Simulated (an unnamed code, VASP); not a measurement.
# One calculation of AgCl, two programs

```xyz
4
Lattice="1.8709 -5.5566 0.0000 1.8709 5.5566 0.0000 0.0000 0.0000 3.9240" Properties=species:S:1:pos:R:3 pbc="T T T"
Ag    1.8709   -1.1496    0.9810
Ag    1.8709    1.1496    2.9430
Cl    1.8709    4.0613    2.9430
Cl    1.8709   -4.0613    0.9810
```

Alike in both runs: task single point; functional PBE; k mesh 8 × 8 × 7; occupations fermi-dirac, width 0.05 eV; no spin polarisation.

|  | VASP | unnamed code |
| --- | --- | --- |
| version | VASP 6.6.1 | unnamed code |
| potentials or method | VASP PAW PBE potentials, release 64 (Ag, Cl) | unnamed-code PAW |
| plane-wave cutoff (eV) | 520 | 420 |
| valence electrons in the cell | 36 | 52 |

The unnamed code gave:

| Property | Result |
| --- | --- |
| gap on the k mesh at the Fermi level (eV) | 0.46 |
| least direct gap on the mesh (eV) | 1.96 |
| pressure (GPa) | 1.7 |
| traceless stress, the component that is largest in VASP (GPa) | 0.07 |
| rms of the force components (eV/Å) | 0.006 |

**Question.** Estimate VASP's values.

**Answer.** gap on the k mesh at the Fermi level (eV): 0.46; least direct gap on the mesh (eV): 1.96; pressure (GPa): 1.5; traceless stress, the component that is largest in VASP (GPa): 0.11; rms of the force components (eV/Å): 0.006.

Atom by atom the forces differ by 0.002 eV/Å (rms over components). With one functional, cell and mesh, what is left measures potentials, basis and numerics. VASP's potentials hold 36 valence electrons a cell and the unnamed code's 52, so a difference there can come from the potentials and not from the codes.

Noted on the unnamed code's run: odd divisions of the mesh miss points on the zone boundary, where band edges often lie, so the gap on the mesh can be too wide.

How long it took:

- unnamed code: 5.7 s of wall time on 2 threads of an Arm Neoverse V2, started by `dft run input.yaml --threads 2 --pin off --max-ram 5120MiB --backend cpu --events-out ev --progress --plain --runs-dir out`.

Each time is that of a single run on a shared host, so it is rough. A run may also have computed things that aren't shown. The unnamed code was a development build.
